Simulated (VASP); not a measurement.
Set up this calculation in VASP 6.6.1, as the native input.

```yaml
Task: single point
Functional: PBE
Potentials_or_basis: VASP PAW PBE potentials, release 64 (Hf_pv, O)
Cutoff: 520 eV
k_mesh: 1 × 1 × 1
Occupations: fermi-dirac, width 0.01 eV
Spin: no spin polarisation
Dipole_correction: no
Further_INCAR_settings: ALGO = Normal; EDIFF = 1e-06; NBANDS = 102
```

The structure of Hf8O15 (a cell with a defect) (vacancy hop of O) lies in POSCAR:

```
Hf8O15
1.0
    0.0000000000      5.0690718900      5.1011025500
    5.2936327600      0.0000000000      5.1011025500
    5.2936327600      5.0690718900      0.0000000000
Hf O
8 15
Direct
    0.2480105729      0.0106362563      0.0186496815
    0.7460353569      0.5084746117      0.5259909903
    0.2728629116      0.4667236705      0.9975023820
    0.7785638173      0.9813749238      0.4875894627
    0.2342310373      0.0063306820      0.5127636951
    0.7249879270      0.5302495314      0.0054935261
    0.2529948270      0.4957164492      0.4700913867
    0.7575114199      0.9971890418      0.9692973904
    0.0345352022      0.3244922790      0.0529186769
    0.5439402203      0.8362206236      0.5422992570
    0.9056660573      0.9595658032      0.1681565513
    0.1165662640      0.3824670283      0.3510530658
    0.6127842413      0.8849721604      0.8491628687
    0.3449192439      0.6520346401      0.1112327007
    0.8415750159      0.1559201236      0.6125972980
    0.1373267677      0.8546803426      0.4056156209
    0.6267123505      0.3638938862      0.9030886009
    0.4027611455      0.0909846624      0.1429002813
    0.9027753618      0.5894898740      0.6493931950
    0.2013909758      0.1576417984      0.7163961657
    0.7072859096      0.6563065554      0.2169890074
    0.0810146857      0.7779008051      0.8384189111
    0.5766857627      0.2898925812      0.3494407752
```

One way to write it, as run:

INCAR

```
PREC = Accurate
ENCUT = 520
EDIFF = 1E-6
ISMEAR = -1
SIGMA = 0.01
LREAL = F
LASPH = T
NELM = 120
ALGO = Normal
ISIF = 2
LWAVE = F
LCHARG = F
GGA = PE
NBANDS = 102
GGA_COMPAT = F
```

KPOINTS

```
Automatic mesh
0
Gamma
  1 1 1
```

Potentials or basis: VASP PAW PBE potentials, release 64 (Hf_pv, O).

The run is started by

```bash
$ cat potpaw_PBE.64/Hf_pv/POTCAR potpaw_PBE.64/O/POTCAR > POTCAR
$ mpirun -np 1 vasp_gam > vasp.out
```

Results of the run:

```yaml
Pressure: -4.1 GPa
Largest_force: 0.186 eV/Å
Band_gap_on_the_k_mesh: 1.75 eV
```

Caveat: the k points lie up to 1.06 Å⁻¹ apart; spin-orbit coupling is left out, which moves the levels of the heavy elements.

It took 35 s on 1 thread of AMD EPYC 9R45 96-Core Processor (Zen 5), on a shared host, peak memory 0.35 GiB.
